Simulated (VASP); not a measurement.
# Sb in VASP: a series of runs

Sb is run at these levels: BLYP; tasks: single point.

Program: VASP 6.6.1. These are calculated values, not measurements. Logs are shortened: lines on timing, memory, paths and dates and some standing lists are left out, and cuts for length are marked.

## Step 1: The cell of the first run

The cell holds a single atom in a box, 1 atom: a = 14.000 Å, b = 14.400 Å, c = 14.800 Å, α = 90.00°, β = 90.00°, γ = 90.00°.

## Step 2: Single point, BLYP, collinear spin

INCAR reads:

```
  PREC = Accurate
  ENCUT = 400
  EDIFF = 1E-6
  ISMEAR = -1
  SIGMA = 0.01
  LREAL = False
  LASPH = True
  NELM = 200
  ALGO = Normal
  ISIF = 2
  LWAVE = False
  LCHARG = True
  ISPIN = 2
  MAGMOM = 1
  LORBIT = 11
  GGA = B5
  ALDAX = 1.0
  AGGAX = 1.0
  AGGAC = 1.0
  ALDAC = 0.0
  LELF = True
  LVHAR = True
  ISYM = 0
  NBANDS = 12
  GGA_COMPAT = False
```

KPOINTS reads:

```
Automatic mesh
0
Gamma
  1 1 1
```

POSCAR reads:

```
Sb
1.0
   14.0000000000      0.0000000000      0.0000000000
    0.0000000000     14.4000000000      0.0000000000
    0.0000000000      0.0000000000     14.8000000000
Sb
1
Direct
    0.5000000000      0.5000000000      0.5000000000
```

Potentials or basis: VASP PAW PBE potentials, release 64 (Sb).

On the command line:

```bash
> cat potpaw_PBE.64/Sb/POTCAR > POTCAR
> mpirun -np 1 vasp_gam > vasp.out
```

OUTCAR:

```text
PREC = Accurate
   ENCUT = 400
   EDIFF = 1E-6
   ISMEAR = -1
   LREAL = False
   LASPH = True
   NELM = 200
   ISIF = 2
   ISPIN = 2
   LORBIT = 11
   GGA = B5
   ISYM = 0

 ion  position               nearest neighbor table
   1  0.500  0.500  0.500-

IMPORTANT INFORMATION: All symmetrisations will be switched off!
NOSYMM: (Re-)initialisation of all symmetry stuff for point group C_1.

----------------------------------------------------------------------------------------

                                     Primitive cell

  volume of cell :    2983.6800

  direct lattice vectors                    reciprocal lattice vectors
    14.000000000  0.000000000  0.000000000     0.071428571  0.000000000  0.000000000
     0.000000000 14.400000000  0.000000000     0.000000000  0.069444444  0.000000000
     0.000000000  0.000000000 14.800000000     0.000000000  0.000000000  0.067567568

  length of vectors
    14.000000000 14.400000000 14.800000000     0.071428571  0.069444444  0.067567568

  position of ions in fractional coordinates (direct lattice)
     0.500000000  0.500000000  0.500000000

  ion indices of the primitive-cell ions
   primitive index   ion index
                 1           1

----------------------------------------------------------------------------------------

 KPOINTS: Automatic mesh

Automatic generation of k-mesh.
 Grid dimensions read from file:
 generate k-points for:    1    1    1

 Generating k-lattice:

  Cartesian coordinates                     Fractional coordinates (reciprocal lattice)
     0.071428571  0.000000000  0.000000000     1.000000000  0.000000000  0.000000000
     0.000000000  0.069444444  0.000000000     0.000000000  1.000000000  0.000000000
     0.000000000  0.000000000  0.067567568     0.000000000  0.000000000  1.000000000

  Length of vectors
     0.071428571  0.069444444  0.067567568

  Shift w.r.t. Gamma in fractional coordinates (k-lattice)
     0.000000000  0.000000000  0.000000000

 Subroutine IBZKPT returns following result:
 ===========================================

 Found      1 irreducible k-points:

 Following reciprocal coordinates:
            Coordinates               Weight
  0.000000  0.000000  0.000000      1.000000
   k-points           NKPTS =      1   k-points in BZ     NKDIM =      1   number of bands    NBANDS=     12
   number of dos      NEDOS =    301   number of ions     NIONS =      1
   total plane-waves  NPLWV = 903168
   dimension x,y,z NGX =    96 NGY =   96 NGZ =   98
   dimension x,y,z NGXF=   192 NGYF=  192 NGZF=  196
   ions per type =               1
   NGX,Y,Z   is equivalent  to a cutoff of  11.40, 11.08, 11.01 a.u.
   NGXF,Y,Z  is equivalent  to a cutoff of  22.80, 22.17, 22.02 a.u.
 SYSTEM =  unknown system
   PREC   = accura    normal or accurate (medium, high low for compatibility)
   ISTART =      0    job   : 0-new  1-cont  2-samecut
   ICHARG =      2    charge: 1-file 2-atom 10-const
   ISPIN  =      2    spin polarized calculation?
   LNONCOLLINEAR =      F non collinear calculations
   LSORBIT =      F    spin-orbit coupling
   LASPH  =      T    aspherical Exc in radial PAW
   ENCUT  =  400.0 eV  29.40 Ry    5.42 a.u.  22.83 23.48 24.14*2*pi/ulx,y,z
   NELM   =    200;   NELMIN=  2; NELMDL= -5     # of ELM steps
   EDIFF  = 0.1E-05   stopping-criterion for ELM
   LREAL  =      F    real-space projection
   EDIFFG = 0.1E-04   stopping-criterion for IOM
   NSW    =      0    number of steps for IOM
   IBRION =     -1    ionic relax: 0-MD 1-quasi-New 2-CG
   NFREE  =      0    steps in history (QN), initial steepest desc. (CG)
   ISIF   =      2    stress and relaxation
   ISYM   =      0    0-nonsym 1-usesym 2-fastsym
   POTIM  = 0.5000    time-step for ionic-motion
   TEBEG  =    0.0;   TEEND  =   0.0 temperature during run
   PSTRESS=    0.0 pullay stress
   NELECT =       5.0000    total number of electrons
   NUPDOWN=      -1.0000    fix difference up-down
   EMIN   =  10.00;   EMAX   =-10.00  energy-range for DOS
   EFERMI =   0.00;   METHOD = LEGACY
   ISMEAR =    -1;   SIGMA  =   0.01  broadening in eV -4-tet -1-fermi 0-gaus
   EFERMI_NEDOS =   21; number of points for ismear=-14 and -15
   IALGO  =     38    algorithm
   IMIX   =      4    mixing-type and parameters
     AMIX     =   0.40;   BMIX     =  1.00
     AMIX_MAG =   1.60;   BMIX_MAG =  1.00
  volume/ion in A,a.u.               =    2983.68     20134.87
  Fermi-wavevector in a.u.,A,eV,Ry     =   0.194453  0.367462  0.514462  0.037812
  Thomas-Fermi vector in A             =   0.940288
   LORBIT       =     11    0 simple, 1 ext, 2 COOP (PROOUT), +10 PAW based schemes
   GGA     = B5    functional components
   LHFCALC =     F    Hartree Fock is set to
   AEXX    =    0.0000 exact exchange contribution
   IVDW    =     0    specifies the selected vdW correction
   LEPSILON=     F    determine dielectric tensor
   LRPA    =     F    only Hartree local field effects (RPA)
 spin polarized calculation
  energy-cutoff  :      400.00
  volume of cell :     2983.68
 maximum number of plane-waves:     27122
 NGX is ok and might be reduce to    90

 number of electron       5.0000000 magnetization       2.9999909

 Free energy of the ion-electron system (eV)
  ---------------------------------------------------
  ext. energy  EPLUGINS =         0.00000000
  ---------------------------------------------------
  free energy    TOTEN  =        -1.09064963 eV

  energy without entropy =       -1.09064963  energy(sigma->0) =       -1.09064963

 E-fermi :  -4.7468     XC(G=0):  -0.2839

 val. band max:       -5.0207204650   @ k =   0.0000   0.0000   0.0000
 cond. band min:      -3.5972475762   @ k =   0.0000   0.0000   0.0000
 fundamental gap:      1.4234728887
 Fermi energy:        -4.7468408019

 spin component 1

 k-point     1 :       0.0000    0.0000    0.0000
  band No.  band energies     occupation
      1     -12.9902      1.00000
      2      -5.0208      1.00000
      3      -5.0207      1.00000
      4      -5.0207      1.00000
      5      -0.3611      0.00000
      6       0.4335      0.00000
      7       0.5720      0.00000
      8       0.6061      0.00000
      9       0.6280      0.00000
     10       0.6382      0.00000
     11       0.6520      0.00000
     12       1.0151      0.00000
 Fermi energy:        -4.7468408019

 spin component 2

 k-point     1 :       0.0000    0.0000    0.0000
  band No.  band energies     occupation
      1     -11.5756      1.00000
      2      -3.5972      0.00000
      3      -3.5964      0.00000
      4      -3.5955      0.00000
      5       0.0138      0.00000
      6       0.6592      0.00000
      7       0.7765      0.00000
      8       0.7879      0.00000
      9       0.8180      0.00000
     10       0.8278      0.00000
     11       0.8696      0.00000
     12       1.3863      0.00000

------------------------ aborting loop because EDIFF is reached ----------------------------------------

  FORCE on cell =-STRESS in cart. coord.  units (eV):
  Direction    XX          YY          ZZ          XY          YZ          ZX
  --------------------------------------------------------------------------------------
  -------------------------------------------------------------------------------------
  Total       -0.0036012     -0.0020764     -0.0031658      0.0000554      0.0001441      0.0000736
  in kB       -0.0019338     -0.0011150     -0.0017000      0.0000298      0.0000774      0.0000395
  external PRESSURE =      -0.0015829 kB  Pullay stress =       0.0000000 kB

 VOLUME and BASIS-vectors are now :
 -----------------------------------------------------------------------------
  energy-cutoff  :      400.00
  volume of cell :     2983.68
      direct lattice vectors                 reciprocal lattice vectors
    14.000000000  0.000000000  0.000000000     0.071428571  0.000000000  0.000000000
     0.000000000 14.400000000  0.000000000     0.000000000  0.069444444  0.000000000
     0.000000000  0.000000000 14.800000000     0.000000000  0.000000000  0.067567568

 POSITION                                       TOTAL-FORCE (eV/Angst)
 -----------------------------------------------------------------------------------
      7.00000      7.20000      7.40000        -0.000000     -0.000056     -0.000047
 -----------------------------------------------------------------------------------
    total drift:                               -0.000000     -0.000056     -0.000047

  FREE ENERGIE OF THE ION-ELECTRON SYSTEM (eV)
  ---------------------------------------------------
  free  energy   TOTEN  =        -1.0906496265 eV

  energy  without entropy=       -1.0906496265  energy(sigma->0) =       -1.09064963

 total charge

# of ion       s       p       d       tot
------------------------------------------
    1        1.249   1.072   0.000   2.320

 magnetization (x)

# of ion       s       p       d       tot
------------------------------------------
    1        0.000   1.072  -0.000   1.072
```

It took 13 min on 1 thread of Intel Xeon 8481C, shared host; peak memory 2 GiB.

What came out:

| Property | Result |
| --- | --- |
| Free energy | -1.0906 eV |
| Pressure | 0.0 GPa |
| Band gap on the k mesh | 1.42 eV |
| Net moment | 3.00 μB per cell |
| Site moments | Sb +1.07 μB |
| Valence electrons inside the program's atomic spheres | Sb 2.32 |

Caveat: the PAW data sets were made with another functional, which shifts forces and pressure a little; spin-orbit coupling is left out, which moves the levels of the heavy elements.

## Step 3: Single point, BLYP, collinear spin

INCAR reads:

```
PREC = Accurate ; ENCUT = 400
EDIFF = 1E-6 ; ISMEAR = -1
SIGMA = 0.01 ; LREAL = F
LASPH = T ; NELM = 200
ALGO = Normal ; ISIF = 2
LWAVE = F ; LCHARG = F
ISPIN = 2 ; MAGMOM = 3
LORBIT = 11 ; GGA = B5
ALDAX = 1.0 ; AGGAX = 1.0
AGGAC = 1.0 ; ALDAC = 0.0
NBANDS = 12 ; ISYM = 0
GGA_COMPAT = F
```

KPOINTS reads:

```
regular mesh
0
Gamma
  1 1 1
```

POSCAR is that of step 2.

Potentials or basis: VASP PAW PBE potentials, release 64 (Sb).

On the command line:

```bash
> cat potpaw_PBE.64/Sb/POTCAR > POTCAR
> mpirun -np 1 vasp_gam > vasp.out
```

OUTCAR:

```text
PREC = Accurate
   ENCUT = 400
   EDIFF = 1E-6
   ISMEAR = -1
   LREAL = F
   LASPH = T
   NELM = 200
   ISIF = 2
   ISPIN = 2
   LORBIT = 11
   GGA = B5
   ISYM = 0

 ion  position               nearest neighbor table
   1  0.500  0.500  0.500-

IMPORTANT INFORMATION: All symmetrisations will be switched off!
NOSYMM: (Re-)initialisation of all symmetry stuff for point group C_1.

----------------------------------------------------------------------------------------

                                     Primitive cell

  volume of cell :    2983.6800

  direct lattice vectors                    reciprocal lattice vectors
    14.000000000  0.000000000  0.000000000     0.071428571  0.000000000  0.000000000
     0.000000000 14.400000000  0.000000000     0.000000000  0.069444444  0.000000000
     0.000000000  0.000000000 14.800000000     0.000000000  0.000000000  0.067567568

  length of vectors
    14.000000000 14.400000000 14.800000000     0.071428571  0.069444444  0.067567568

  position of ions in fractional coordinates (direct lattice)
     0.500000000  0.500000000  0.500000000

  ion indices of the primitive-cell ions
[... 126 lines left out ...]
  band No.  band energies     occupation
      1     -11.5753      1.00000
      2      -3.5969      0.00000
      3      -3.5959      0.00000
      4      -3.5952      0.00000
      5       0.0152      0.00000
      6       0.6497      0.00000
      7       0.7780      0.00000
      8       0.7895      0.00000
      9       0.8228      0.00000
     10       0.8274      0.00000
     11       0.8701      0.00000
     12       1.3874      0.00000

------------------------ aborting loop because EDIFF is reached ----------------------------------------

  FORCE on cell =-STRESS in cart. coord.  units (eV):
  Direction    XX          YY          ZZ          XY          YZ          ZX
  --------------------------------------------------------------------------------------
  -------------------------------------------------------------------------------------
  Total       -0.0024266     -0.0021056     -0.0026499     -0.0000786      0.0000317     -0.0000347
  in kB       -0.0013030     -0.0011306     -0.0014230     -0.0000422      0.0000170     -0.0000186
  external PRESSURE =      -0.0012855 kB  Pullay stress =       0.0000000 kB

 VOLUME and BASIS-vectors are now :
 -----------------------------------------------------------------------------
  energy-cutoff  :      400.00
  volume of cell :     2983.68
      direct lattice vectors                 reciprocal lattice vectors
    14.000000000  0.000000000  0.000000000     0.071428571  0.000000000  0.000000000
     0.000000000 14.400000000  0.000000000     0.000000000  0.069444444  0.000000000
     0.000000000  0.000000000 14.800000000     0.000000000  0.000000000  0.067567568

 POSITION                                       TOTAL-FORCE (eV/Angst)
 -----------------------------------------------------------------------------------
      7.00000      7.20000      7.40000        -0.000035     -0.000023      0.000015
 -----------------------------------------------------------------------------------
    total drift:                               -0.000035     -0.000023      0.000015

  FREE ENERGIE OF THE ION-ELECTRON SYSTEM (eV)
  ---------------------------------------------------
  free  energy   TOTEN  =        -1.0906486840 eV

  energy  without entropy=       -1.0906486840  energy(sigma->0) =       -1.09064868

 total charge

# of ion       s       p       d       tot
------------------------------------------
    1        1.249   1.072   0.000   2.320

 magnetization (x)

# of ion       s       p       d       tot
------------------------------------------
    1        0.000   1.072  -0.000   1.072
```

Wall time 8.5 min (1 thread of Intel Xeon 8481C, shared host); peak memory 2 GiB.

What came out:

```yaml
Free_energy: -1.0906 eV
Pressure: 0.0 GPa
Band_gap_on_the_k_mesh: 1.42 eV
Net_moment: 3.00 μB per cell
Site_moments: Sb +1.07 μB
Valence_electrons_inside_the_program's_atomic_spheres: Sb 2.32
```

Levels at points of the mesh, in eV from the valence-band top:
Spin up:
| k point | band 1 | band 2 | band 3 | band 4 | band 5 | band 6 | band 7 | band 8 | band 9 |
| --- | --- | --- | --- | --- | --- | --- | --- | --- | --- |
| (0.00, 0.00, 0.00) | -7.97 | 0.00 | 0.00 | 0.00 | 4.66 | 5.45 | 5.59 | 5.63 | 5.65 |
Spin down:
| k point | band 1 | band 2 | band 3 | band 4 |
| --- | --- | --- | --- | --- |
| (0.00, 0.00, 0.00) | -6.55 | 1.42 | 1.42 | 1.43 |

Caveat: the PAW data sets were made with another functional, which shifts forces and pressure a little; spin-orbit coupling is left out, which moves the levels of the heavy elements.
